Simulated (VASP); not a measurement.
# Si2Ni3 in VASP: single point with PBEsol

Aim: the single point of Si2Ni3 with PBEsol.

All numbers are computed with VASP 6.6.1; they aren't measurements. Logs are shortened: lines on timing, memory, paths and dates and some standing lists are left out, and cuts for length are marked.

## (1) The cell of the first run

The cell holds a slab with vacuum, 15 atoms: a = 3.868 Å, b = 6.256 Å, c = 22.999 Å, α = 90.00°, β = 90.00°, γ = 108.01°.

## (2) Single point, PBEsol

Input file INCAR:

```
SYSTEM = Si2Ni3
  ALGO = Normal
  DIPOL = 0.5 0.5 0.500
  EDIFF = 1E-6
  ENCUT = 520
  GGA = PS
  GGA_COMPAT = .FALSE.
  IDIPOL = 3
  ISIF = 2
  ISMEAR = 0
  ISYM = 0
  LASPH = .TRUE.
  LCHARG = .FALSE.
  LDIPOL = .TRUE.
  LREAL = .FALSE.
  LWAVE = .FALSE.
  NBANDS = 70
  NELM = 120
  NELMDL = -8
  PREC = Accurate
  SIGMA = 0.1
```

Input file KPOINTS:

```
k-points
0
G
  8 5 1
  0 0 0
```

Input file POSCAR:

```
Si2Ni3
1.0
    3.8684636528      0.0000000000      0.0000000000
   -1.9342318264      5.9498321242      0.0000000000
    0.0000000000      0.0000000000     22.9986765919
Si Ni
6 9
Direct
    0.0203149590      0.0406299181      0.3695864832
    0.2967358607      0.5934717214      0.3896501012
    0.6788403689      0.3576807378      0.4899681910
    0.9498704147      0.9008263242      0.5098561141
    0.3516484248      0.7046118659      0.6060349904
    0.5956835473      0.1923104815      0.6285253544
    0.6585254098      0.3170508197      0.3796182922
    0.8495776640      0.6991553280      0.4297773371
    0.4877881148      0.9755762296      0.4398091461
    0.1259985656      0.2519971312      0.4498409551
    0.3131798838      0.6261405678      0.5023396827
    0.5095012098      0.0204658269      0.5440556381
    0.1419096753      0.2850255607      0.5627511114
    0.7664281134      0.5341176233      0.5833779758
    0.9676789281      0.9368346963      0.6147830408
```

Potentials or basis: VASP PAW PBE potentials, release 64 (Si, Ni).

Started as:

```bash
cat potpaw_PBE.64/Si/POTCAR potpaw_PBE.64/Ni/POTCAR > POTCAR
mpirun -np 1 vasp_std > vasp.out
```

OUTCAR:

```text
SYSTEM = Si2Ni3
   EDIFF = 1E-6
   ENCUT = 520
   GGA = PS
   ISIF = 2
   ISMEAR = 0
   ISYM = 0
   LASPH = .TRUE.
   LREAL = .FALSE.
   NELM = 120
   NELMDL = -8
   PREC = Accurate

 ion  position               nearest neighbor table
   1  0.020  0.041  0.370-  10 2.23   8 2.46   7 2.55   7 2.55   9 2.55   9 2.55
   2  0.297  0.593  0.390-   8 2.23   8 2.23  10 2.46   9 2.55   7 2.55   7 2.55  11 2.60
   3  0.679  0.358  0.490-  10 2.23  10 2.23  12 2.36  14 2.39   8 2.46  11 2.52  11 2.52   7 2.55
                             9 2.55  13 2.59  13 2.60
   4  0.950  0.901  0.510-   8 2.20  12 2.21  12 2.21  15 2.42  10 2.50  11 2.54  11 2.54   9 2.55
                             9 2.56  13 2.59  14 2.76
   5  0.352  0.705  0.606-  14 2.25  14 2.25  12 2.36  15 2.39  15 2.39  11 2.43  13 2.69   6 2.95

   6  0.596  0.192  0.629-  12 2.20  14 2.28  15 2.48  15 2.48  13 2.52  13 2.52   5 2.95
   7  0.659  0.317  0.380-   9 2.46   3 2.55   1 2.55   1 2.55  10 2.55   2 2.55   8 2.55  10 2.55
                             2 2.55
   8  0.850  0.699  0.430-   4 2.20   2 2.23   2 2.23   1 2.46   3 2.46   9 2.55   9 2.55   7 2.55
                            11 2.59  11 2.59
   9  0.488  0.976  0.440-  12 2.41   7 2.46  11 2.53   3 2.55   2 2.55  10 2.55   8 2.55  10 2.55
                             8 2.55   1 2.55   1 2.55   4 2.55   4 2.56
  10  0.126  0.252  0.450-   3 2.23   3 2.23   1 2.23   2 2.46   4 2.50  11 2.53   9 2.55   9 2.55
                             7 2.55   7 2.55  13 2.60
  11  0.313  0.626  0.502-   5 2.43  13 2.46   3 2.52   3 2.52   9 2.53  10 2.53  12 2.53   4 2.54
                             4 2.54   8 2.59   8 2.59   2 2.60  14 2.74  14 2.74
  12  0.510  0.020  0.544-   6 2.20   4 2.21   4 2.21   5 2.36   3 2.36   9 2.41  13 2.53  13 2.53
                            11 2.53  15 2.58  15 2.58
  13  0.142  0.285  0.563-  15 2.39  11 2.46  14 2.48  14 2.48   6 2.52   6 2.52  12 2.53  12 2.53
                             4 2.59   3 2.59   3 2.60  10 2.60   5 2.69
  14  0.766  0.534  0.583-   5 2.25   5 2.25   6 2.28   3 2.39  13 2.48  13 2.48  15 2.50  11 2.74
                            11 2.74   4 2.76
  15  0.968  0.937  0.615-   5 2.39   5 2.39  13 2.39   4 2.42   6 2.48   6 2.48  14 2.50  12 2.58
                            12 2.58

IMPORTANT INFORMATION: All symmetrisations will be switched off!
NOSYMM: (Re-)initialisation of all symmetry stuff for point group C_1.

----------------------------------------------------------------------------------------

                                     Primitive cell

  volume of cell :     529.3539

  direct lattice vectors                    reciprocal lattice vectors
     3.868463653  0.000000000  0.000000000     0.258500555  0.084035984  0.000000000
    -1.934231826  5.949832124  0.000000000     0.000000000  0.168071969  0.000000000
     0.000000000  0.000000000 22.998676592     0.000000000  0.000000000  0.043480763

  length of vectors
     3.868463653  6.256337192 22.998676592     0.271817188  0.168071969  0.043480763

[... 157 lines left out ...]
  energy-cutoff  :      520.00
  volume of cell :      529.35
 maximum number of plane-waves:     14288
 NGX is ok and might be reduce to    30
   NGX = 15   NGY = 23   NGZ = 85

 dipolmoment           0.000000      0.000000     -0.027116 electrons x Angstroem

 number of electron     113.9999996 magnetization

 dipolmoment           0.000000      0.000000      0.006766 electrons x Angstroem

 Free energy of the ion-electron system (eV)
  ---------------------------------------------------
  ext. energy  EPLUGINS =         0.00000000
  ---------------------------------------------------
  free energy    TOTEN  =       -92.49827483 eV

  energy without entropy =      -92.44912871  energy(sigma->0) =      -92.47370177

 E-fermi :   0.2035     XC(G=0):  -4.9387

 val. band max:        0.1995556035   @ k =  -0.1250   0.2000   0.0000
 cond. band min:       0.2273273980   @ k =   0.1250   0.0000   0.0000
 fundamental gap:      0.0277717945
 Fermi energy:         0.2035421826

 k-point     1 :       0.0000    0.0000    0.0000
  band No.  band energies     occupation
      1     -11.9703      2.00000
      2     -10.2978      2.00000
      3      -8.6894      2.00000
      4      -8.5951      2.00000
      5      -7.9175      2.00000
      6      -7.2575      2.00000
[... 1501 lines left out ...]
     68       3.6606      0.00000
     69       3.8430      0.00000
 [bands above 69 left out]

------------------------ aborting loop because EDIFF is reached ----------------------------------------

 vacuum level on the upper side and lower side of the slab       (xc-potential included)        -0.172        -0.223

  FORCE on cell =-STRESS in cart. coord.  units (eV):
  Direction    XX          YY          ZZ          XY          YZ          ZX
  --------------------------------------------------------------------------------------
  -------------------------------------------------------------------------------------
  Total      -10.1091373     -6.9706973     -0.8702237      0.1263152      1.2003893     -0.0019962
  in kB      -30.5969824    -21.0979727     -2.6338764      0.3823139      3.6331776     -0.0060418
  external PRESSURE =     -18.1096105 kB  Pullay stress =       0.0000000 kB

 VOLUME and BASIS-vectors are now :
 -----------------------------------------------------------------------------
  energy-cutoff  :      520.00
  volume of cell :      529.35
      direct lattice vectors                 reciprocal lattice vectors
     3.868463653  0.000000000  0.000000000     0.258500555  0.084035984  0.000000000
    -1.934231826  5.949832124  0.000000000     0.000000000  0.168071969  0.000000000
     0.000000000  0.000000000 22.998676592     0.000000000  0.000000000  0.043480763

 POSITION                                       TOTAL-FORCE (eV/Angst)
 -----------------------------------------------------------------------------------
     -0.00000      0.24174      8.50000        -0.001346      0.145038      0.487750
     -0.00000      3.53106      8.96144        -0.001050     -0.796100      0.350272
      1.93423      2.12814     11.26862        -0.004208      0.608775      0.408606
      1.93213      5.35977     11.72602        -0.000429      0.004132     -0.001646
     -0.00254      4.19232     13.93800         0.000352     -0.011266      0.002317
      1.93241      1.14422     14.45525         0.000256      0.013088      0.018444
      1.93423      1.88640      8.73072         0.000392      0.177015      0.384632
      1.93423      4.15986      9.88431         0.002134     -0.035277     -0.946433
     -0.00000      5.80451     10.11503        -0.002464     -0.173610     -0.851828
      0.00000      1.49934     10.34575         0.007717      0.068807      0.139952
      0.00042      3.72543     11.55315        -0.000215     -0.013692     -0.004374
      1.93140      0.12177     12.51256        -0.001590      0.010823     -0.000610
     -0.00233      1.69585     12.94253        -0.000293      0.003720     -0.007258
      1.93179      3.17791     13.41692         0.000409     -0.004598     -0.008050
      1.93138      5.57401     14.13920         0.000334      0.003146      0.028227
 -----------------------------------------------------------------------------------
    total drift:                               -0.000097      0.002805      0.002089

  FREE ENERGIE OF THE ION-ELECTRON SYSTEM (eV)
  ---------------------------------------------------
  free  energy   TOTEN  =       -92.4982748315 eV

  energy  without entropy=      -92.4491287114  energy(sigma->0) =      -92.47370177

 vacuum level on the upper side and lower side of the slab         4.874         4.821
```

Wall time 50 min (1 thread of Intel Xeon Platinum 8488C (Sapphire Rapids), shared host); peak memory 0.91 GiB.

What came out:

| Quantity | Value |
| --- | --- |
| Free energy | -92.4983 eV |
| Largest force | 0.947 eV/Å |
| Band gap on the k mesh | zero (bands 57 and 58 overlap by 0.77 eV) |

Forces on the atoms (eV/Å):
```
Si  -0.001  0.145  0.488
Si  -0.001 -0.796  0.350
Si  -0.004  0.609  0.409
Si   0.000  0.004 -0.002
Si   0.000 -0.011  0.002
Si   0.000  0.013  0.018
Ni   0.000  0.177  0.385
Ni   0.002 -0.035 -0.946
Ni  -0.002 -0.174 -0.852
Ni   0.008  0.069  0.140
Ni   0.000 -0.014 -0.004
Ni  -0.002  0.011 -0.001
Ni   0.000  0.004 -0.007
Ni   0.000 -0.005 -0.008
Ni   0.000  0.003  0.028
```

Caveat: the PAW data sets were made with another functional, which shifts forces and pressure a little. Spin polarisation is off, so any magnetic state and its effect on volume and gap are missing.
